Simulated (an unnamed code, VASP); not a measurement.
## EuO: VASP beside the unnamed code

The input INCAR:

```
SYSTEM = EuO
  ALGO = Normal
  EDIFF = 1E-8
  ENCUT = 520
  GGA = PE
  GGA_COMPAT = .FALSE.
  ISIF = 2
  ISMEAR = -1
  ISPIN = 2
  LASPH = .TRUE.
  LCHARG = .FALSE.
  LEFG = .TRUE.
  LMAXMIX = 6
  LORBIT = 11
  LREAL = .FALSE.
  LWAVE = .FALSE.
  MAGMOM = 7 0
  NBANDS = 22
  NELM = 200
  PREC = Accurate
  SIGMA = 0.05
```

KPOINTS

```
k-points
0
G
  14 14 14
  0 0 0
```

POSCAR

```
EuO
1.0
    0.0000000000      2.4874866588      2.4874866588
    2.4874866588      0.0000000000      2.4874866588
    2.4874866588      2.4874866588      0.0000000000
Eu O
1 1
Direct
    0.0000000000      0.0000000000      0.0000000000
    0.5000000000      0.5000000000      0.5000000000
```

Input for the unnamed code:

```yaml
crystal:
  lattice:
    - [0.0, 2.4874866588, 2.4874866588]
    - [2.4874866588, 0.0, 2.4874866588]
    - [2.4874866588, 2.4874866588, 0.0]
  atoms:
    - { symbol: Eu, position: [0.0, 0.0, 0.0], spin: 7.0 }
    - { symbol: O, position: [0.5, 0.5, 0.5] }
magnetization:
  spin_polarized: true
kpoints:
  mp_grid: { grid: [14, 14, 14] }
scf:
  occupations: { method: fermi_dirac, width: 0.05 }
hamiltonian:
  xc: pbe
  pseudopotentials: { kind: paw }
output:
  forces: true
  stress: true
  eigenvalues: true
  efg: { contact_densities: true }
```

Change from the starting cell: volume scaled by 0.95, PAW files.

Alike in both runs: task electric field gradients; functional PBE; k mesh 14 × 14 × 14; occupations fermi-dirac, width 0.05 eV; collinear spin.

```csv
,VASP,unnamed code
version,VASP 6.6.1,unnamed code
potentials or method,"VASP PAW PBE potentials, release 64 (Eu, O)","PAW with the unnamed code's default frozen-core files, scalar-relativistic"
plane-wave cutoff (eV),520,420
valence electrons in the cell,23,23
```

|  | VASP | unnamed code | unnamed code less VASP |
| --- | --- | --- | --- |
| pressure (GPa) | 5.4 | 5.6 | +0.24 |
| net moment per atom (μB) | 3.46 | 3.46 | +0.002 |
| size of the moment on the site where the two differ most (μB) | 0.10 | 0.08 | -0.020 |

Site moments also hang on the region over which each program counts them. The functional is the same, so the differences come from potentials, cutoffs and numerics.

Spin-orbit coupling is off throughout.
